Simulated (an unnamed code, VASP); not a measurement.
## Two plane-wave programs on ZnSe

```xyz
4
Lattice="3.9793 0.0000 0.0000 0.0000 3.9793 0.0000 0.0000 0.0000 6.4686" Properties=species:S:1:pos:R:3 pbc="T T T"
Zn    0.0000    0.0000    0.0000
Zn    1.9896    1.9896    0.0000
Se    0.0000    1.9896    1.5931
Se    1.9896    0.0000    4.8755
```

Alike in both runs: task single point; functional PBE; dispersion D3(BJ); k mesh 8 × 8 × 6; occupations gaussian, width 0.05 eV; no spin polarisation.

|  | VASP | unnamed code |
| --- | --- | --- |
| version | VASP 6.6.1 | unnamed code |
| potentials or method | VASP PAW PBE potentials, release 64 (Zn, Se) | scalar-relativistic, plane waves, PAW |
| plane-wave cutoff (eV) | 520 | 420 |
| valence electrons in the cell | 36 | 56 |

The unnamed code gave:

| Item | Value |
| --- | --- |
| gap on the k mesh at the Fermi level (eV) | 1.84 |
| least direct gap on the mesh (eV) | 1.84 |
| pressure (GPa) | -1.8 |
| traceless stress, the component that is largest in VASP (GPa) | -2.19 |
| rms of the force components (eV/Å) | 0.208 |

Problem. What did VASP give for the same quantities?

Solution. gap on the k mesh at the Fermi level (eV): 1.84; least direct gap on the mesh (eV): 1.84; pressure (GPa): -1.7; traceless stress, the component that is largest in VASP (GPa): -2.18; rms of the force components (eV/Å): 0.191.

Atom by atom the forces differ by 0.016 eV/Å (rms over components). VASP's potentials hold 36 valence electrons a cell and the unnamed code's 56, so a difference there can come from the potentials and not from the codes.
